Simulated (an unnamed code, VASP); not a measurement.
**CrO2 in VASP and in the unnamed code**

```xyz
3
Lattice="1.4596 0.8427 4.6922 -1.4596 0.8427 4.6922 0.0000 -1.6853 4.6922" Properties=species:S:1:pos:R:3 pbc="T T T"
Cr    0.0000    0.0000    7.0383
O     0.0000    0.0000    3.2505
O     0.0000    0.0000   10.8260
```

Alike in both runs: task single point; functional PBE; k mesh 10 × 10 × 10; occupations fermi-dirac, width 0.05 eV; collinear spin.

```csv
,VASP,unnamed code
version,VASP 6.6.1,unnamed code
potentials or method,"VASP PAW PBE potentials, release 64 (Cr_sv, O)",unnamed-code PAW
plane-wave cutoff (eV),700,420
valence electrons in the cell,26,26
```

VASP gave:

```
gap on the k mesh at the Fermi level (eV)                     : none
pressure (GPa)                                                : 1.9
traceless stress, the component that is largest in VASP (GPa) : 2.56
rms of the force components (eV/Å)                            : 0.225
net moment per atom (μB)                                      : 0.67
size of the moment on the site where the two differ most (μB) : 1.95
```

**Question.** Estimate the unnamed code's values.

**Answer.** gap on the k mesh at the Fermi level (eV): none; pressure (GPa): 2.5; traceless stress, the component that is largest in VASP (GPa): 2.70; rms of the force components (eV/Å): 0.236; net moment per atom (μB): 0.67; size of the moment on the site where the two differ most (μB): 1.75.

Site moments also hang on the region over which each program counts them. Atom by atom the forces differ by 0.010 eV/Å (rms over components). A gap of «none» marks a metal or a gap that the smearing closes. The functional is the same, so the differences come from potentials, cutoffs and numerics.

Run times:

- unnamed code: 7.3 s of wall time on 2 threads of an Arm Neoverse V1, started by `dft run input.yaml --threads 2 --pin off --max-ram 5120MiB --backend cpu --events-out ev --progress --plain --runs-dir out`.

Each run was timed once on a host shared with other jobs, which can slow it. A run may also have computed things that aren't shown. The unnamed code was a development build. These times show the scale of the cost.
